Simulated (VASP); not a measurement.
# CuNiAu (P3m1) in VASP: settings compared

CuNiAu is run at these levels: PBE, revPBE; tasks: single point.

All numbers are computed with VASP 6.6.1; they aren't measurements. Logs are shortened: lines on timing, memory, paths and dates and some standing lists are left out, and cuts for length are marked.

## (1) The cell of the first run

It takes space group P3m1 (No. 156, trigonal). The conventional cell has a = 2.746 Å, b = 2.746 Å, c = 6.341 Å, α = 90.00°, β = 90.00°, γ = 120.00°. Cu (site symmetry 3m) has 3 Ni at 2.48 Å and 3 Au at 2.74 Å and 6 Cu at 2.75 Å within 3.3 Å. Within 3.3 Å of Ni (site symmetry 3m) lie 3 Cu at 2.48 Å and 3 Au at 2.71 Å and 6 Ni at 2.75 Å. Au (site symmetry 3m) has 3 Ni at 2.71 Å and 3 Cu at 2.74 Å and 6 Au at 2.75 Å within 3.6 Å.

## (2) Single point, PBE

Input file INCAR:

```
SYSTEM = CuNiAu
PREC = Accurate ; ENCUT = 600
EDIFF = 1E-6 ; ISMEAR = -1
SIGMA = 0.08617333262145177 ; LREAL = .False.
LASPH = .True. ; NELM = 120
ALGO = Normal ; ISIF = 2
LWAVE = .False. ; LCHARG = .False.
GGA = PE ; NBANDS = 23
GGA_COMPAT = .False.
```

Input file KPOINTS:

```
regular mesh
0
Gamma
  6 6 2
  0 0 0
```

Input file POSCAR:

```
CuNiAu
1.0
    2.7458229106      0.0000000000      0.0000000000
   -1.3729114553      2.3779523948      0.0000000000
    0.0000000000      0.0000000000      6.3409791168
Cu Ni Au
1 1 1
Direct
    0.0000000000      0.0000000000      0.3509230000
    0.6666666667      0.3333333333      0.6512210000
    0.3333333333      0.6666666667      0.9978560000
```

Potentials or basis: VASP PAW PBE potentials, release 64 (Cu, Ni, Au).

Command:

```sh
> cat potpaw_PBE.64/Cu/POTCAR potpaw_PBE.64/Ni/POTCAR potpaw_PBE.64/Au/POTCAR > POTCAR
> mpirun -np 1 vasp_std > vasp.out
```

OUTCAR:

```text
SYSTEM = CuNiAu
   PREC = Accurate
   ENCUT = 600
   EDIFF = 1E-6
   ISMEAR = -1
   LREAL = .False.
   LASPH = .True.
   NELM = 120
   ISIF = 2
   GGA = PE

 ion  position               nearest neighbor table
   1  0.000  0.000  0.351-   2 2.48   2 2.48   2 2.48   3 2.74   3 2.74   3 2.74
   2  0.667  0.333  0.651-   1 2.48   1 2.48   1 2.48   3 2.71   3 2.71   3 2.71
   3  0.333  0.667  0.998-   2 2.71   2 2.71   2 2.71   1 2.74   1 2.74   1 2.74

  LATTYP: Found a hexagonal cell.
 ALAT       =     2.7458229106
 C/A-ratio  =     2.3093183076

  Lattice vectors:

 A1 = (   2.7458229106,   0.0000000000,   0.0000000000)
 A2 = (  -1.3729114553,   2.3779523948,   0.0000000000)
 A3 = (   0.0000000000,   0.0000000000,   6.3409791168)

Analysis of symmetry for initial positions (statically):
=====================================================================
 Subroutine PRICEL returns:
 Original cell was already a primitive cell.

 Routine SETGRP: Setting up the symmetry group for a
 hexagonal supercell.

 Subroutine GETGRP returns: Found  6 space group operations
 (whereof  6 operations were pure point group operations)
 out of a pool of 24 trial point group operations.

The static configuration has the point symmetry C_3v.

Analysis of symmetry for dynamics (positions and initial velocities):
=====================================================================
 Subroutine PRICEL returns:
 Original cell was already a primitive cell.

 Routine SETGRP: Setting up the symmetry group for a
 hexagonal supercell.

 Subroutine GETGRP returns: Found  6 space group operations
 (whereof  6 operations were pure point group operations)
 out of a pool of 24 trial point group operations.

The dynamic configuration has the point symmetry C_3v.

 Subroutine INISYM returns: Found  6 space group operations
 (whereof  6 operations are pure point group operations),
 and found     1 'primitive' translations

----------------------------------------------------------------------------------------

                                     Primitive cell

  volume of cell :      41.4030

  direct lattice vectors                    reciprocal lattice vectors
     2.745822911  0.000000000  0.000000000     0.364189546  0.210264933  0.000000000
    -1.372911455  2.377952395  0.000000000     0.000000000  0.420529865  0.000000000
     0.000000000  0.000000000  6.340979117     0.000000000  0.000000000  0.157704352

  length of vectors
     2.745822911  2.745822911  6.340979117     0.420529865  0.420529865  0.157704352

  position of ions in fractional coordinates (direct lattice)
     0.000000000  0.000000000  0.350923000
     0.666666667  0.333333333  0.651221000
     0.333333333  0.666666667  0.997856000

  ion indices of the primitive-cell ions
   primitive index   ion index
                 1           1
                 2           2
                 3           3

----------------------------------------------------------------------------------------

 KPOINTS: regular mesh

Automatic generation of k-mesh.
 Grid dimensions read from file:
 generate k-points for:    6    6    2

 Generating k-lattice:

  Cartesian coordinates                     Fractional coordinates (reciprocal lattice)
     0.060698258  0.035044155  0.000000000     0.166666667  0.000000000  0.000000000
     0.000000000  0.070088311  0.000000000     0.000000000  0.166666667  0.000000000
     0.000000000  0.000000000  0.078852176     0.000000000  0.000000000  0.500000000

  Length of vectors
     0.070088311  0.070088311  0.078852176

  Shift w.r.t. Gamma in fractional coordinates (k-lattice)
     0.000000000  0.000000000  0.000000000

 Subroutine IBZKPT returns following result:
 ===========================================

 Found     14 irreducible k-points:

 Following reciprocal coordinates:
            Coordinates               Weight
  0.000000  0.000000  0.000000      1.000000
  0.166667  0.000000  0.000000      6.000000
  0.333333  0.000000  0.000000      6.000000
  0.500000 -0.000000  0.000000      3.000000
  0.166667  0.166667  0.000000      6.000000
  0.333333  0.166667  0.000000     12.000000
  0.333333  0.333333  0.000000      2.000000
  0.000000  0.000000  0.500000      1.000000
  0.166667  0.000000  0.500000      6.000000
  0.333333  0.000000  0.500000      6.000000
  0.500000 -0.000000  0.500000      3.000000
  0.166667  0.166667  0.500000      6.000000
  0.333333  0.166667  0.500000     12.000000
  0.333333  0.333333  0.500000      2.000000
   k-points           NKPTS =     14   k-points in BZ     NKDIM =     14   number of bands    NBANDS=     23
   number of dos      NEDOS =    301   number of ions     NIONS =      3
   total plane-waves  NPLWV =  31104
   dimension x,y,z NGX =    24 NGY =   24 NGZ =   54
   dimension x,y,z NGXF=    48 NGYF=   48 NGZF=  108
   ions per type =               1   1   1
   NGX,Y,Z   is equivalent  to a cutoff of  14.53, 14.53, 14.16 a.u.
   NGXF,Y,Z  is equivalent  to a cutoff of  29.06, 29.06, 28.32 a.u.
 SYSTEM =  CuNiAu
   PREC   = accura    normal or accurate (medium, high low for compatibility)
   ISTART =      0    job   : 0-new  1-cont  2-samecut
   ICHARG =      2    charge: 1-file 2-atom 10-const
   ISPIN  =      1    spin polarized calculation?
   LNONCOLLINEAR =      F non collinear calculations
   LSORBIT =      F    spin-orbit coupling
   LASPH  =      T    aspherical Exc in radial PAW
   ENCUT  =  600.0 eV  44.10 Ry    6.64 a.u.   5.48  5.48 12.66*2*pi/ulx,y,z
   NELM   =    120;   NELMIN=  2; NELMDL= -5     # of ELM steps
   EDIFF  = 0.1E-05   stopping-criterion for ELM
   LREAL  =      F    real-space projection
   EDIFFG = 0.1E-04   stopping-criterion for IOM
   NSW    =      0    number of steps for IOM
   IBRION =     -1    ionic relax: 0-MD 1-quasi-New 2-CG
   NFREE  =      0    steps in history (QN), initial steepest desc. (CG)
   ISIF   =      2    stress and relaxation
   ISYM   =      2    0-nonsym 1-usesym 2-fastsym
   POTIM  = 0.5000    time-step for ionic-motion
   TEBEG  =    0.0;   TEEND  =   0.0 temperature during run
   PSTRESS=    0.0 pullay stress
   NELECT =      32.0000    total number of electrons
   NUPDOWN=      -1.0000    fix difference up-down
   EMIN   =  10.00;   EMAX   =-10.00  energy-range for DOS
   EFERMI =   0.00;   METHOD = LEGACY
   ISMEAR =    -1;   SIGMA  =   0.09  broadening in eV -4-tet -1-fermi 0-gaus
   EFERMI_NEDOS =   21; number of points for ismear=-14 and -15
   IALGO  =     38    algorithm
   IMIX   =      4    mixing-type and parameters
     AMIX     =   0.40;   BMIX     =  1.00
     AMIX_MAG =   1.60;   BMIX_MAG =  1.00
  volume/ion in A,a.u.               =      13.80        93.13
  Fermi-wavevector in a.u.,A,eV,Ry     =   1.502384  2.839093 30.710477  2.257156
  Thomas-Fermi vector in A             =   2.613631
   LORBIT       =      0    0 simple, 1 ext, 2 COOP (PROOUT), +10 PAW based schemes
   GGA     = PE    functional components
   LHFCALC =     F    Hartree Fock is set to
   AEXX    =    0.0000 exact exchange contribution
   IVDW    =     0    specifies the selected vdW correction
   LEPSILON=     F    determine dielectric tensor
   LRPA    =     F    only Hartree local field effects (RPA)
 non-spin polarized calculation
  energy-cutoff  :      600.00
  volume of cell :       41.40
 maximum number of plane-waves:      1417
 NGX is ok and might be reduce to    24
   NGX = 11   NGY = 11   NGZ = 25

 number of electron      32.0000001 magnetization

 Free energy of the ion-electron system (eV)
  ---------------------------------------------------
  ext. energy  EPLUGINS =         0.00000000
  ---------------------------------------------------
  free energy    TOTEN  =       -12.09582836 eV

  energy without entropy =      -12.06013585  energy(sigma->0) =      -12.07798210

 E-fermi :   8.4531     XC(G=0): -12.6157

 val. band max:        8.4267362660   @ k =   0.1667   0.0000   0.0000
 cond. band min:       8.6844740303   @ k =   0.3333   0.1667   0.5000
 fundamental gap:      0.2577377643
 Fermi energy:         8.4530673757

 k-point     1 :       0.0000    0.0000    0.0000
  band No.  band energies     occupation
      1      -1.3089      2.00000
      2       1.1274      2.00000
      3       3.3113      2.00000
      4       3.3113      2.00000
      5       3.5889      2.00000
      6       4.6773      2.00000
[... 15 lines left out ...]
     22      27.7088      0.00000
     23      27.7102      0.00000

 k-point     2 :       0.1667    0.0000    0.0000
  band No.  band energies     occupation
      1      -0.3794      2.00000
      2       1.7426      2.00000
      3       2.9670      2.00000
      4       3.2750      2.00000
      5       3.9687      2.00000
      6       4.6212      2.00000
[... 15 lines left out ...]
     22      23.9792      0.00000
     23      24.3344      0.00000

 k-point     3 :       0.3333    0.0000    0.0000
  band No.  band energies     occupation
      1       0.9354      2.00000
      2       2.2723      2.00000
      3       2.5996      2.00000
      4       4.0376      2.00000
      5       4.6393      2.00000
      6       4.8619      2.00000
[... 15 lines left out ...]
     22      20.1922      0.00000
     23      20.8276      0.00000
[... 235 lines left out ...]
 k-point    13 :       0.3333    0.1667    0.5000
  band No.  band energies     occupation
      1       1.6183      2.00000
      2       2.1353      2.00000
      3       3.4080      2.00000
      4       3.8974      2.00000
      5       4.0527      2.00000
      6       4.9578      2.00000
[... 15 lines left out ...]
     22      17.5882      0.00000
     23      18.1947      0.00000

 k-point    14 :       0.3333    0.3333    0.5000
  band No.  band energies     occupation
      1       2.7436      2.00000
      2       2.7811      2.00000
      3       3.0685      2.00000
      4       3.1017      2.00000
      5       3.6659      2.00000
      6       5.1837      2.00000
[... 15 lines left out ...]
     22      19.4941      0.00000
     23      20.0002      0.00000

------------------------ aborting loop because EDIFF is reached ----------------------------------------

  FORCE on cell =-STRESS in cart. coord.  units (eV):
  Direction    XX          YY          ZZ          XY          YZ          ZX
  --------------------------------------------------------------------------------------
  -------------------------------------------------------------------------------------
  Total        0.0107662      0.0107662      0.5593662      0.0000000      0.0000000      0.0000000
  in kB        0.4166217      0.4166217     21.6458595      0.0000000      0.0000000      0.0000000
  external PRESSURE =       7.4930343 kB  Pullay stress =       0.0000000 kB

 VOLUME and BASIS-vectors are now :
 -----------------------------------------------------------------------------
  energy-cutoff  :      600.00
  volume of cell :       41.40
      direct lattice vectors                 reciprocal lattice vectors
     2.745822911  0.000000000  0.000000000     0.364189546  0.210264933  0.000000000
    -1.372911455  2.377952395  0.000000000     0.000000000  0.420529865  0.000000000
     0.000000000  0.000000000  6.340979117     0.000000000  0.000000000  0.157704352

 POSITION                                       TOTAL-FORCE (eV/Angst)
 -----------------------------------------------------------------------------------
      0.00000      0.00000      2.22520         0.000000      0.000000      0.020997
      1.37291      0.79265      4.12938        -0.000000     -0.000000      0.024433
     -0.00000      1.58530      6.32738        -0.000000     -0.000000     -0.045430
 -----------------------------------------------------------------------------------
    total drift:                               -0.000000     -0.000000      0.000249

  FREE ENERGIE OF THE ION-ELECTRON SYSTEM (eV)
  ---------------------------------------------------
  free  energy   TOTEN  =       -12.0958283551 eV

  energy  without entropy=      -12.0601358469  energy(sigma->0) =      -12.07798210
```

Run time: 44 s. Hardware: 1 thread of Intel Xeon 8259CL, shared host; peak memory 0.19 GiB.

What came out:

```
Free energy            : -12.0958 eV
Pressure               : 0.7 GPa
Largest force          : 0.045 eV/Å
Band gap on the k mesh : zero (band 16 reaches 11.62 eV, above the bottom of band 17 at 7.95 eV)
```

Forces in eV/Å, atoms in the order of the input:
```
Cu   0.000  0.000  0.021
Ni   0.000  0.000  0.024
Au   0.000  0.000 -0.045
```

Caveat: the k points lie up to 0.50 Å⁻¹ apart; spin-orbit coupling is left out, which moves the levels of the heavy elements. Spin polarisation is off, so any magnetic state and its effect on volume and gap are missing.

## (3) Single point, revPBE

Input file INCAR:

```
SYSTEM = CuNiAu
PREC = Accurate
ENCUT = 600
EDIFF = 1E-6
ISMEAR = 0
SIGMA = 0.1
LREAL = .False.
LASPH = .True.
NELM = 120
ALGO = Normal
ISIF = 2
LWAVE = .False.
LCHARG = .True.
GGA = RE
LELF = .True.
LVHAR = .True.
NBANDS = 23
GGA_COMPAT = .False.
```

KPOINTS is that of step 2.

POSCAR is that of step 2.

Potentials or basis: VASP PAW PBE potentials, release 64 (Cu, Ni, Au).

Command:

```sh
> cat potpaw_PBE.64/Cu/POTCAR potpaw_PBE.64/Ni/POTCAR potpaw_PBE.64/Au/POTCAR > POTCAR
> mpirun -np 1 vasp_std > vasp.out
```

Run time: 42 s. Hardware: 1 thread of Intel Xeon 8259CL, shared host; peak memory 0.19 GiB.

Results (log left out):

```
Free energy            : -10.8163 eV
Pressure               : 3.8 GPa
Largest force          : 0.056 eV/Å
Band gap on the k mesh : zero (band 16 reaches 11.72 eV, above the bottom of band 17 at 8.07 eV)
```

Forces in eV/Å, atoms in the order of the input:
```
Cu   0.000  0.000  0.004
Ni   0.000  0.000  0.052
Au   0.000  0.000 -0.056
```

Stress tensor (GPa, compression positive):
```
2.91 0.00 0.00
0.00 2.91 0.00
0.00 0.00 5.66
```

Levels at points of the mesh, in eV from the Fermi level:
| k point | band 14 | band 15 | band 16 | band 17 | band 18 | band 19 |
| --- | --- | --- | --- | --- | --- | --- |
| (0.00, 0.00, 0.00) | -1.39 | -1.08 | -1.08 | -0.49 | -0.49 | 9.39 |
| (0.50, 0.00, 0.00) | -0.46 | -0.09 | 0.57 | 1.19 | 1.63 | 4.66 |
| (0.00, 0.00, 0.50) | -1.06 | -1.06 | -0.41 | -0.41 | -0.12 | 4.84 |
| (0.50, 0.00, 0.50) | -0.89 | -0.65 | -0.10 | 1.12 | 1.83 | 3.74 |

Caveat: the k points lie up to 0.50 Å⁻¹ apart; the PAW data sets were made with another functional, which shifts forces and pressure a little; spin-orbit coupling is left out, which moves the levels of the heavy elements.
